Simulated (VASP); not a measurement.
A run of VASP 6.6.1:

The input INCAR:

```
PREC     = Accurate       # precision mode
ENCUT    = 520            # plane-wave cutoff, eV
EDIFF    = 1E-6           # SCF threshold, eV
ISMEAR   = -1             # smearing method
SIGMA    = 0.1            # smearing width, eV
LREAL    = F              # projectors in reciprocal space
LASPH    = T              # aspherical terms in the spheres
NELM     = 60             # most SCF steps
ALGO     = Normal         # electronic algorithm
ISIF     = 2              # what is computed and relaxed
LWAVE    = F              # write WAVECAR
LCHARG   = F              # write CHGCAR
GGA      = B5             # functional
ALDAX    = 1.0          
AGGAX    = 1.0          
AGGAC    = 1.0          
ALDAC    = 0.0          
NBANDS   = 11             # bands
```

KPOINTS

```
regular mesh
0
Gamma
  14 14 14
```

File POSCAR:

```
Ba
1.0
   -2.5514374119      2.5514374119      2.5514374119
    2.5514374119     -2.5514374119      2.5514374119
    2.5514374119      2.5514374119     -2.5514374119
Ba
1
Direct
    0.0000000000      0.0000000000      0.0000000000
```

Potentials or basis: VASP PAW PBE potentials, release 64 (Ba_sv).

Launch:

```bash
$ cat potpaw_PBE.64/Ba_sv/POTCAR > POTCAR
$ mpirun -np 1 vasp_std > vasp.out
```

Hardware: 1 thread of Intel(R) Xeon(R) Platinum 8259CL CPU @ 2.50GHz (Skylake/Cascade Lake), on a shared host.

Q: How long does it take, and how much memory?

A: It took 98 s on 1 thread of Intel(R) Xeon(R) Platinum 8259CL CPU @ 2.50GHz (Skylake/Cascade Lake) (shared host), peak memory 0.24 GiB. Counts: scf iterations 12, k points 104.
